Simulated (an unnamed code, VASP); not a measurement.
**One calculation of CaO, two programs**

File POSCAR:

```
CaO
1.0
    0.0000000000      2.3755300000      2.3755300000
    2.3755300000      0.0000000000      2.3755300000
    2.3755300000      2.3755300000      0.0000000000
Ca O
1 1
Direct
    0.0000000000      0.0000000000      0.0000000000
    0.5000000000      0.5000000000      0.5000000000
```

File INCAR.step1:

```
SYSTEM = CaO
PREC     = Accurate       ! precision mode
ENCUT    = 1480           ! plane-wave cutoff, eV
ISMEAR   = 0              ! smearing method
SIGMA    = 0.05           ! smearing width, eV
LREAL    = .False.        ! projectors in reciprocal space
LASPH    = .True.         ! aspherical terms in the spheres
NELM     = 120            ! most SCF steps
NBANDS   = 15             ! bands
GGA      = PE             ! functional
ALGO     = Normal         ! electronic algorithm
EDIFF    = 1E-5           ! SCF threshold, eV
LWAVE    = .True.         ! write WAVECAR
LCHARG   = .False.        ! write CHGCAR
GGA_COMPAT= .False.
```

File INCAR.step2:

```
SYSTEM = CaO
PREC     = Accurate       ! precision mode
ENCUT    = 1480           ! plane-wave cutoff, eV
EDIFF    = 1E-6           ! SCF threshold, eV
ISMEAR   = 0              ! smearing method
SIGMA    = 0.05           ! smearing width, eV
LREAL    = .False.        ! projectors in reciprocal space
LASPH    = .True.         ! aspherical terms in the spheres
NELM     = 120            ! most SCF steps
ALGO     = Normal         ! electronic algorithm
ISIF     = 2              ! what is computed and relaxed
LWAVE    = .False.        ! write WAVECAR
LCHARG   = .False.        ! write CHGCAR
METAGGA  = R2SCAN         ! meta-GGA
LMIXTAU  = .True.       
NBANDS   = 15             ! bands
ISTART   = 1            
GGA_COMPAT= .False.
```

Contents of KPOINTS:

```
regular mesh
0
Gamma
  8 8 8
  0 0 0
```

Input for the unnamed code:

```yaml
crystal:
  lattice:
    - [0.0, 2.37553, 2.37553]
    - [2.37553, 0.0, 2.37553]
    - [2.37553, 2.37553, 0.0]
  atoms:
    - { symbol: Ca, position: [0.0, 0.0, 0.0] }
    - { symbol: O, position: [0.5, 0.5, 0.5] }
basis:
  ecutwfc: 500
kpoints:
  mp_grid: { grid: [8, 8, 8] }
hamiltonian:
  xc: r2scan
scf:
  occupations: { method: gaussian, width: 0.05 }
output:
  forces: true
  stress: true
  eigenvalues: true
```

Change from the starting cell: strain -0.030 along x and y, -0.030 along z, atoms carried along.

Alike in both runs: task single point; functional r2SCAN; k mesh 8 × 8 × 8; occupations gaussian, width 0.05 eV; no spin polarisation.

```csv
,VASP,unnamed code
version,VASP 6.6.1,unnamed code
potentials or method,"VASP PAW PBE potentials, release 64 (Ca_sv, O_h)","scalar-relativistic, plane waves, PAW"
plane-wave cutoff (eV),1480,500
valence electrons in the cell,16,16
```

The unnamed code gave:

```
gap on the k mesh at the Fermi level (eV) : 4.19
least direct gap on the mesh (eV)         : 4.56
pressure (GPa)                            : 3.4
```

Which values does VASP return?

gap on the k mesh at the Fermi level (eV): 4.18; least direct gap on the mesh (eV): 4.55; pressure (GPa): 4.5.

VASP's potentials were made for PBE, not for r2SCAN. The functional is the same, so the differences come from potentials, cutoffs and numerics.

Run times:

|  | unnamed code | VASP |
| --- | --- | --- |
| wall time | 2.1 s | not given |
| run on | 1 thread | 1 core |
| processor | Arm Neoverse V1 | AMD EPYC 7R13 (Zen 3) |
| launch command | `dft run input.yaml --threads 1 --pin off --max-ram 2560MiB --backend cpu --events-out ev --progress --plain --runs-dir out` | `mpirun -np 1 vasp_std > vasp.out` |

Each run was timed once on a shared host, so it is rough. A time includes anything else that the run computed. The unnamed code was a development build.
